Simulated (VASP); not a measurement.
Write the native input for VASP 6.6.1 that does the following.

```
Task                   : single point
Functional             : PBE
Potentials or basis    : VASP PAW PBE potentials, release 64 (Hf_pv, Nb_sv, O)
Cutoff                 : 600 eV
k mesh                 : 6 × 6 × 6
Occupations            : gaussian, width 0.1 eV
Spin                   : collinear spin, zero start
Starting moments       : [0.0, 0.0, 0.0, 0.0, 0.0] μB
Dipole correction      : no
Further INCAR settings : ALGO = Normal; EDIFF = 1e-06; NBANDS = 36
```

The structure of Hf3NbO lies in POSCAR:

```
Hf3NbO
1.0
    2.3788009300      1.3734013600      4.5994562600
   -2.3788009300      1.3734013600      4.5994562600
    0.0000000000     -2.7468027100      4.5994562600
Hf Nb O
3 1 1
Direct
    0.5000000000      0.5000000000      0.0000000000
    0.0000000000      0.5000000000      0.5000000000
    0.5000000000      0.0000000000      0.5000000000
    0.5000000000      0.5000000000      0.5000000000
    0.0000000000      0.0000000000      0.0000000000
```

The cell was generated, and may not be a known phase.

These files were run (other wordings do the same):

INCAR

```
PREC = Accurate
ENCUT = 600
EDIFF = 1E-6
ISMEAR = 0
SIGMA = 0.1
LREAL = False
LASPH = True
NELM = 200
ALGO = Normal
ISIF = 2
LWAVE = False
LCHARG = False
ISPIN = 2
MAGMOM = 0 0 0 0 0
LORBIT = 11
LMAXMIX = 4
GGA = PE
NBANDS = 36
GGA_COMPAT = False
```

KPOINTS

```
Automatic mesh
0
Gamma
  6 6 6
```

Potentials or basis: VASP PAW PBE potentials, release 64 (Hf_pv, Nb_sv, O).

Launch:

```sh
$ cat potpaw_PBE.64/Hf_pv/POTCAR potpaw_PBE.64/Nb_sv/POTCAR potpaw_PBE.64/O/POTCAR > POTCAR
$ mpirun -np 1 vasp_std > vasp.out
```

It gave:

```
Pressure                                              : 40.4 GPa
Net moment                                            : 0.00 μB per cell
Valence electrons inside the program's atomic spheres : Hf 9.42; Nb 10.97; O 4.94
```

Caveat: the stress differs along the axes, from 19 to 51 GPa; no moment was typed at the start, so none could form.

Run time: 11 min on 1 thread of Oxide Virtual Turin-like Processor (shared host), peak memory 0.48 GiB.
